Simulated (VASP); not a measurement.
# Ga16CuN16 (a cell with a defect) in VASP: a series of runs

Ga16CuN16 (a cell with a defect) is run at these levels: PBE; tasks: single point.

All numbers are computed with VASP 6.6.1; they aren't measurements. Logs are shortened: lines on timing, memory, paths and dates and some standing lists are left out, and cuts for length are marked.

## Step 1: The cell of the first run

The cell holds a defect, 33 atoms: a = 6.437 Å, b = 6.437 Å, c = 10.487 Å, α = 90.00°, β = 90.00°, γ = 120.00°.

## Step 2: Single point, PBE

Input file INCAR:

```
ALGO = Normal ; EDIFF = 1E-6
ENCUT = 520 ; GGA = PE
GGA_COMPAT = False ; ISIF = 2
ISMEAR = -1 ; ISYM = -1
LASPH = True ; LCHARG = False
LREAL = Auto ; LWAVE = False
NBANDS = 172 ; NELECT = 298.0
NELM = 120 ; PREC = Accurate
SIGMA = 0.01
```

Input file KPOINTS:

```
explicit points
1
Reciprocal
  0.25000000   0.25000000   0.25000000 1
```

Input file POSCAR:

```
Ga16CuN16
1.0
    6.4372426900      0.0000000000      0.0000000000
   -3.2186213500      5.5748157000      0.0000000000
    0.0000000000      0.0000000000     10.4870679900
Ga N Cu
16 16 1
Direct
    0.3353086285      0.1658617212      0.2501898464
    0.1661320795      0.3341641943      0.4970098499
    0.3442241986      0.1698827937      0.7397604544
    0.1734071464      0.3499149105      1.0079976602
    0.3349142559      0.6654462973      0.2544737272
    0.1661218105      0.8339369180      0.4967139638
    0.3345423891      0.6656248478      0.7474493805
    0.1737347812      0.8262988799      1.0081597121
    0.8346991859      0.1654911679      0.2503599649
    0.6659943988      0.3341082854      0.4917126052
    0.8296135954      0.1703770621      0.7397187166
    0.6662002907      0.3338853703      1.0026533484
    0.8344995126      0.6649383132      0.2501790094
    0.6659540484      0.8339253235      0.4970215701
    0.8303902733      0.6560089306      0.7399570777
    0.6506957382      0.8268615932      1.0078785377
    0.3318850809      0.1666672045      0.4374028584
    0.1687669881      0.3341737749      0.1914500379
    0.3411078543      0.1724982642      0.9387388962
    0.1691863968      0.3347906331      0.6861905610
    0.3330864500      0.6671648503      0.4395099428
    0.1687934510      0.8317872564      0.1915694323
    0.3327828529      0.6676867265      0.9366696161
    0.1689727356      0.8313761831      0.6854970465
    0.8335085151      0.1667119375      0.4376775974
    0.6681140752      0.3322215303      0.1893259374
    0.8296302733      0.1709075085      0.9390882566
    0.6677996454      0.3325409569      0.6808899169
    0.8335056822      0.6682848025      0.4373829225
    0.6663347875      0.8315359709      0.1913941219
    0.8277299743      0.6591069827      0.9386550450
    0.6655023239      0.8309512593      0.6862192750
    0.0015220055     -0.0001422105     -0.1233883815
```

Potentials or basis: VASP PAW PBE potentials, release 64 (Ga_d, N, Cu).

Run with:

```console
$ cat potpaw_PBE.64/Ga_d/POTCAR potpaw_PBE.64/N/POTCAR potpaw_PBE.64/Cu/POTCAR > POTCAR
$ mpirun -np 1 vasp_std > vasp.out
```

OUTCAR:

```text
EDIFF = 1E-6
   ENCUT = 520
   GGA = PE
   ISIF = 2
   ISMEAR = -1
   ISYM = -1
   LASPH = True
   LREAL = Auto
   NELECT = 298.0
   NELM = 120
   PREC = Accurate

 ion  position               nearest neighbor table
   1  0.335  0.166  0.250-  22 1.96  26 1.96  17 1.96  18 1.97
   2  0.166  0.334  0.497-  21 1.95  25 1.96  17 1.96  20 1.98
   3  0.344  0.170  0.740-  28 1.91  24 1.97  20 1.98  19 2.09  33 2.39
   4  0.173  0.350  0.008-  23 1.92  18 1.93  27 2.05  19 2.06  33 2.39
   5  0.335  0.665  0.254-  21 1.94  18 1.96  30 1.96  22 1.97
   6  0.166  0.834  0.497-  21 1.95  29 1.96  17 1.96  24 1.98
   7  0.335  0.666  0.747-  20 1.95  32 1.95  24 1.96  23 1.98
   8  0.174  0.826  0.008-  23 1.92  22 1.92  31 2.06  19 2.06  33 2.37
   9  0.835  0.165  0.250-  30 1.96  18 1.96  25 1.96  26 1.97
  10  0.666  0.334  0.492-  17 1.95  29 1.95  25 1.95  28 1.98
  11  0.830  0.170  0.740-  28 1.91  32 1.97  20 1.97  27 2.09  33 2.39
  12  0.666  0.334  0.003-  19 1.93  31 1.93  27 1.94  26 1.96
  13  0.834  0.665  0.250-  26 1.96  22 1.96  29 1.96  30 1.97
  14  0.666  0.834  0.497-  21 1.95  25 1.96  29 1.96  32 1.98
  15  0.830  0.656  0.740-  28 1.91  24 1.97  32 1.98  31 2.08  33 2.39
  16  0.651  0.827  0.008-  23 1.92  30 1.93  27 2.05  31 2.05  33 2.39
  17  0.332  0.167  0.437-  10 1.95   6 1.96   2 1.96   1 1.96
  18  0.169  0.334  0.191-   4 1.93   5 1.96   9 1.96   1 1.97
  19  0.341  0.172  0.939-  12 1.93  33 2.00   4 2.06   8 2.06   3 2.09
  20  0.169  0.335  0.686-   7 1.95  11 1.97   3 1.98   2 1.98
  21  0.333  0.667  0.440-   5 1.94  14 1.95   2 1.95   6 1.95
  22  0.169  0.832  0.192-   8 1.92   1 1.96  13 1.96   5 1.97
  23  0.333  0.668  0.937-   4 1.92   8 1.92  16 1.92   7 1.98
  24  0.169  0.831  0.685-   7 1.96   3 1.97  15 1.97   6 1.98
  25  0.834  0.167  0.438-  10 1.95   2 1.96  14 1.96   9 1.96
  26  0.668  0.332  0.189-  12 1.96  13 1.96   1 1.96   9 1.97
  27  0.830  0.171  0.939-  12 1.94  33 2.02   4 2.05  16 2.05  11 2.09
  28  0.668  0.333  0.681-   3 1.91  15 1.91  11 1.91  10 1.98
  29  0.834  0.668  0.437-  10 1.95   6 1.96  14 1.96  13 1.96
  30  0.666  0.832  0.191-  16 1.93   9 1.96   5 1.96  13 1.97
  31  0.828  0.659  0.939-  12 1.93  33 2.01  16 2.05   8 2.06  15 2.08
  32  0.666  0.831  0.686-   7 1.95  11 1.97  15 1.98  14 1.98
  33  0.002  1.000  0.877-  19 2.00  31 2.01  27 2.02   8 2.37  11 2.39   4 2.39   3 2.39  16 2.39
                            15 2.39

IMPORTANT INFORMATION: All symmetrisations will be switched off!
NOSYMM: (Re-)initialisation of all symmetry stuff for point group C_1.

----------------------------------------------------------------------------------------

                                     Primitive cell

  volume of cell :     376.3436

  direct lattice vectors                    reciprocal lattice vectors
     6.437242690  0.000000000  0.000000000     0.155346015  0.089689064  0.000000000
    -3.218621350  5.574815700  0.000000000     0.000000000  0.179378127  0.000000000
     0.000000000  0.000000000 10.487067990     0.000000000  0.000000000  0.095355537

  length of vectors
     6.437242690  6.437242693 10.487067990     0.179378127  0.179378127  0.095355537

  position of ions in fractional coordinates (direct lattice)
     0.335308629  0.165861721  0.250189846
     0.166132080  0.334164194  0.497009850
     0.344224199  0.169882794  0.739760454
     0.173407146  0.349914910  0.007997660
     0.334914256  0.665446297  0.254473727
     0.166121811  0.833936918  0.496713964
[... 25 lines left out ...]
     0.665502324  0.830951259  0.686219275
     0.001522005  0.999857789  0.876611619

  ion indices of the primitive-cell ions
   primitive index   ion index
                 1           1
                 2           2
                 3           3
                 4           4
                 5           5
                 6           6
[... 25 lines left out ...]
                32          32
                33          33

----------------------------------------------------------------------------------------

 KPOINTS: explicit points

Read explicit list of k-points.

 Found      1 k-points:

 Following reciprocal coordinates:
            Coordinates               Weight
  0.250000  0.250000  0.250000      1.000000
   k-points           NKPTS =      1   k-points in BZ     NKDIM =      1   number of bands    NBANDS=    172
   number of dos      NEDOS =    301   number of ions     NIONS =     33
   total plane-waves  NPLWV = 184320
   dimension x,y,z NGX =    48 NGY =   48 NGZ =   80
   dimension x,y,z NGXF=    96 NGYF=   96 NGZF=  160
   ions per type =              16  16   1
   NGX,Y,Z   is equivalent  to a cutoff of  12.40, 12.40, 12.68 a.u.
   NGXF,Y,Z  is equivalent  to a cutoff of  24.79, 24.79, 25.36 a.u.
 SYSTEM =  unknown system
   PREC   = accura    normal or accurate (medium, high low for compatibility)
   ISTART =      0    job   : 0-new  1-cont  2-samecut
   ICHARG =      2    charge: 1-file 2-atom 10-const
   ISPIN  =      1    spin polarized calculation?
   LNONCOLLINEAR =      F non collinear calculations
   LSORBIT =      F    spin-orbit coupling
   LASPH  =      T    aspherical Exc in radial PAW
   ENCUT  =  520.0 eV  38.22 Ry    6.18 a.u.  11.97 11.97 19.50*2*pi/ulx,y,z
   NELM   =    120;   NELMIN=  2; NELMDL= -5     # of ELM steps
   EDIFF  = 0.1E-05   stopping-criterion for ELM
   LREAL  =      T    real-space projection
   EDIFFG = 0.1E-04   stopping-criterion for IOM
   NSW    =      0    number of steps for IOM
   IBRION =     -1    ionic relax: 0-MD 1-quasi-New 2-CG
   NFREE  =      0    steps in history (QN), initial steepest desc. (CG)
   ISIF   =      2    stress and relaxation
   ISYM   =     -1    0-nonsym 1-usesym 2-fastsym
   POTIM  = 0.5000    time-step for ionic-motion
   TEBEG  =    0.0;   TEEND  =   0.0 temperature during run
   PSTRESS=    0.0 pullay stress
   NELECT =     298.0000    total number of electrons
   NUPDOWN=      -1.0000    fix difference up-down
   EMIN   =  10.00;   EMAX   =-10.00  energy-range for DOS
   EFERMI =   0.00;   METHOD = LEGACY
   ISMEAR =    -1;   SIGMA  =   0.01  broadening in eV -4-tet -1-fermi 0-gaus
   EFERMI_NEDOS =   21; number of points for ismear=-14 and -15
   IALGO  =     38    algorithm
   IMIX   =      4    mixing-type and parameters
     AMIX     =   0.40;   BMIX     =  1.00
     AMIX_MAG =   1.60;   BMIX_MAG =  1.00
  volume/ion in A,a.u.               =      11.40        76.96
  Fermi-wavevector in a.u.,A,eV,Ry     =   1.514556  2.862096 31.210143  2.293881
  Thomas-Fermi vector in A             =   2.624198
   LORBIT       =      0    0 simple, 1 ext, 2 COOP (PROOUT), +10 PAW based schemes
   GGA     = PE    functional components
   LHFCALC =     F    Hartree Fock is set to
   AEXX    =    0.0000 exact exchange contribution
   IVDW    =     0    specifies the selected vdW correction
   LEPSILON=     F    determine dielectric tensor
   LRPA    =     F    only Hartree local field effects (RPA)
 non-spin polarized calculation
  energy-cutoff  :      520.00
  volume of cell :      376.34
 maximum number of plane-waves:     10144
 NGX is ok and might be reduce to    48
   NGX = 23   NGY = 23   NGZ = 39

 number of electron     298.0000020 magnetization

 Free energy of the ion-electron system (eV)
  ---------------------------------------------------
  ext. energy  EPLUGINS =         0.00000000
  ---------------------------------------------------
  free energy    TOTEN  =      -204.79425511 eV

  energy without entropy =     -204.79425511  energy(sigma->0) =     -204.79425511

 E-fermi :   5.5624     XC(G=0): -11.6970

 val. band max:        5.3176614105   @ k =   0.2500   0.2500   0.2500
 cond. band min:       8.9745779574   @ k =   0.2500   0.2500   0.2500
 fundamental gap:      3.6569165469
 Fermi energy:         5.5624031102

 k-point     1 :       0.2500    0.2500    0.2500
  band No.  band energies     occupation
      1     -10.2530      2.00000
      2     -10.1143      2.00000
      3      -9.9347      2.00000
      4      -9.8510      2.00000
      5      -9.7645      2.00000
      6      -9.7188      2.00000
[... 153 lines left out ...]
    160      11.1634      0.00000
    161      11.2677      0.00000
 [bands above 161 left out]

------------------------ aborting loop because EDIFF is reached ----------------------------------------

  FORCE on cell =-STRESS in cart. coord.  units (eV):
  Direction    XX          YY          ZZ          XY          YZ          ZX
  --------------------------------------------------------------------------------------
  -------------------------------------------------------------------------------------
  Total        1.6782590     -4.3628668      4.4489790     -5.2711171      0.0553342      0.0666469
  in kB        7.1447178    -18.5736840     18.9402828    -22.4403056      0.2355698      0.2837306
  external PRESSURE =       2.5037722 kB  Pullay stress =       0.0000000 kB

 VOLUME and BASIS-vectors are now :
 -----------------------------------------------------------------------------
  energy-cutoff  :      520.00
  volume of cell :      376.34
      direct lattice vectors                 reciprocal lattice vectors
     6.437242690  0.000000000  0.000000000     0.155346015  0.089689064  0.000000000
    -3.218621350  5.574815700  0.000000000     0.000000000  0.179378127  0.000000000
     0.000000000  0.000000000 10.487067990     0.000000000  0.000000000  0.095355537

 POSITION                                       TOTAL-FORCE (eV/Angst)
 -----------------------------------------------------------------------------------
      1.62462      0.92465      2.62376         0.002465      0.000813      0.003357
     -0.00612      1.86290      5.21218         0.000409     -0.001198     -0.002029
      1.66907      0.94707      7.75792         0.016333      0.010762     -0.015633
     -0.00998      1.95071      0.08387        -0.001329      0.021721      0.013594
      0.01410      3.70974      2.66868         0.000134     -0.001303      0.009304
     -1.61476      4.64904      5.20907         0.001608     -0.000873     -0.004441
[... 25 lines left out ...]
      1.60948      4.63240      7.19643         0.000375     -0.001272      0.003112
     -3.20837      5.57402      9.19309         0.001942     -0.002497     -0.023046
 -----------------------------------------------------------------------------------
    total drift:                                0.001144     -0.000786     -0.008095

  FREE ENERGIE OF THE ION-ELECTRON SYSTEM (eV)
  ---------------------------------------------------
  free  energy   TOTEN  =      -204.7942551073 eV

  energy  without entropy=     -204.7942551073  energy(sigma->0) =     -204.79425511
```

It took 4.2 min on 1 thread of Intel Xeon Platinum 8488C (Sapphire Rapids), shared host; peak memory 0.44 GiB.

What came out:

- Free energy: -204.7943 eV
- Largest force: 0.038 eV/Å

Forces in eV/Å, atoms in the order of the input:
```
Ga   0.002  0.001  0.003
Ga   0.000 -0.001 -0.002
Ga   0.016  0.011 -0.016
Ga  -0.001  0.022  0.014
Ga   0.000 -0.001  0.009
Ga   0.002 -0.001 -0.004
Ga  -0.001  0.000 -0.001
Ga   0.021 -0.012  0.015
Ga  -0.002  0.000  0.003
Ga   0.000 -0.001 -0.001
Ga  -0.017  0.010 -0.015
Ga  -0.003  0.001  0.006
Ga   0.001 -0.003  0.004
Ga   0.001  0.001 -0.001
Ga  -0.002 -0.018 -0.015
Ga  -0.017 -0.009  0.014
N   -0.002  0.000  0.001
N    0.000 -0.001 -0.007
N    0.030  0.022  0.008
N    0.001  0.001  0.003
N    0.000  0.000 -0.006
N    0.000  0.000 -0.006
N   -0.002  0.001  0.002
N    0.001 -0.001  0.004
N    0.001  0.000 -0.002
N    0.001  0.000 -0.005
N   -0.031  0.018  0.008
N    0.001  0.000  0.006
N   -0.001  0.002  0.001
N    0.001  0.001 -0.008
N   -0.004 -0.036  0.008
N    0.000 -0.001  0.003
Cu   0.002 -0.002 -0.023
```

Caveat: the cell carries a net charge on a neutralising background, which shifts energy and pressure; the cell is charged against a uniform background, so pressure and absolute levels hang on convention.

## Step 3: Single point, PBE

Input file INCAR:

```
SYSTEM = Ga16CuN16
  PREC = Accurate
  ENCUT = 520
  EDIFF = 1E-6
  ISMEAR = -1
  SIGMA = 0.01
  LREAL = Auto
  LASPH = .TRUE.
  NELM = 120
  ALGO = Normal
  ISIF = 2
  LWAVE = .FALSE.
  LCHARG = .FALSE.
  GGA = PE
  NELECT = 298.0
  NBANDS = 172
  GGA_COMPAT = .FALSE.
  ISYM = -1
```

KPOINTS is that of step 2.

Input file POSCAR:

```
Ga16CuN16
1.0
    6.4372426900      0.0000000000      0.0000000000
   -3.2186213500      5.5748157000      0.0000000000
    0.0000000000      0.0000000000     10.4870679900
Ga N Cu
16 16 1
Direct
    0.3506924441      0.1732839347      0.2573010876
    0.1665951553      0.3351215718      0.4995743334
    0.3349540207      0.1659950839      0.7463169885
    0.1705528384      0.3439189927      0.9890292511
    0.3346388442      0.6660539469      0.2519990337
    0.1661838706      0.8344460607      0.4997186063
    0.3348581495      0.6658724162      0.7411014220
    0.1710032476      0.8294067910      0.9890675840
    0.8271932936      0.1737178504      0.2575503470
    0.6660121010      0.3346394034      0.5037854246
    0.8346676163      0.1659943664      0.7460502790
    0.6662437040      0.3342680907      0.9968300015
    0.8277571249      0.6506023150      0.2572474025
    0.6655763468      0.8342641713      0.4995338073
    0.8346761405      0.6657986918      0.7463453090
    0.6567182187      0.8301469051      0.9892799408
    0.3348473560      0.1685422533      0.4407620895
    0.1733816519      0.3409431096      0.1881087261
    0.3355235802      0.1689539261      0.9354820632
    0.1673860038      0.3317297108      0.6867695534
    0.3329502907      0.6679216319      0.4386711333
    0.1717156853      0.8295926267      0.1884773706
    0.3332156446      0.6675799166      0.9302520980
    0.1674307559      0.8333491635      0.6870067980
    0.8325436024      0.1686489833      0.4409439325
    0.6685417367      0.3326667822      0.1860274961
    0.8320442604      0.1687454888      0.9348322152
    0.6678808541      0.3329444595      0.6888086362
    0.8322596764      0.6661294651      0.4407417788
    0.6596860502      0.8274490581      0.1880041211
    0.8316308387      0.6652169685      0.9355429000
    0.6690024740      0.8333453965      0.6867345579
    0.0002516021      0.0012954688      0.1259777281
```

Potentials or basis: VASP PAW PBE potentials, release 64 (Ga_d, N, Cu).

Run with:

```console
$ cat potpaw_PBE.64/Ga_d/POTCAR potpaw_PBE.64/N/POTCAR potpaw_PBE.64/Cu/POTCAR > POTCAR
$ mpirun -np 1 vasp_std > vasp.out
```

Run time: 3.7 min. Hardware: 1 thread of Intel Xeon Platinum 8488C (Sapphire Rapids), shared host; peak memory 0.45 GiB.

Results (log left out):

| Quantity | Value |
| --- | --- |
| Free energy | -204.7943 eV |
| Largest force | 0.033 eV/Å |

Forces in eV/Å, atoms in the order of the input:
```
Ga   0.019  0.010  0.017
Ga   0.000  0.001  0.001
Ga  -0.006 -0.002 -0.003
Ga   0.004  0.023 -0.009
Ga   0.000 -0.004  0.006
Ga   0.002  0.002  0.000
Ga  -0.002 -0.002 -0.004
Ga   0.022 -0.010 -0.011
Ga  -0.026  0.006  0.014
Ga   0.006  0.006  0.007
Ga  -0.003 -0.002 -0.004
Ga   0.006  0.003 -0.007
Ga  -0.007 -0.025  0.014
Ga   0.006  0.003  0.002
Ga  -0.004  0.000 -0.003
Ga  -0.019 -0.014 -0.015
N   -0.004 -0.002 -0.004
N   -0.001  0.033  0.001
N   -0.004  0.000  0.009
N    0.003  0.001  0.002
N   -0.003 -0.001 -0.004
N    0.026 -0.017 -0.001
N   -0.002  0.000  0.006
N    0.003  0.001  0.000
N   -0.001 -0.004 -0.005
N   -0.001  0.000  0.002
N   -0.001  0.000  0.004
N    0.003  0.000 -0.003
N   -0.003  0.002 -0.004
N   -0.017 -0.012  0.007
N   -0.004  0.001  0.005
N    0.002  0.001  0.002
Cu   0.006  0.004 -0.022
```

Levels at points of the mesh, in eV from the Fermi level:
```csv
k point,band 146,band 147,band 148,band 149,band 150,band 151,band 152,band 153
"(0.25, 0.25, 0.25)",-0.80,-0.76,-0.51,-0.26,3.40,4.01,4.38,4.44
```

Caveat: the cell carries a net charge on a neutralising background, which shifts energy and pressure; the cell is charged against a uniform background, so pressure and absolute levels hang on convention.

(Continued in part 2 of 2.)
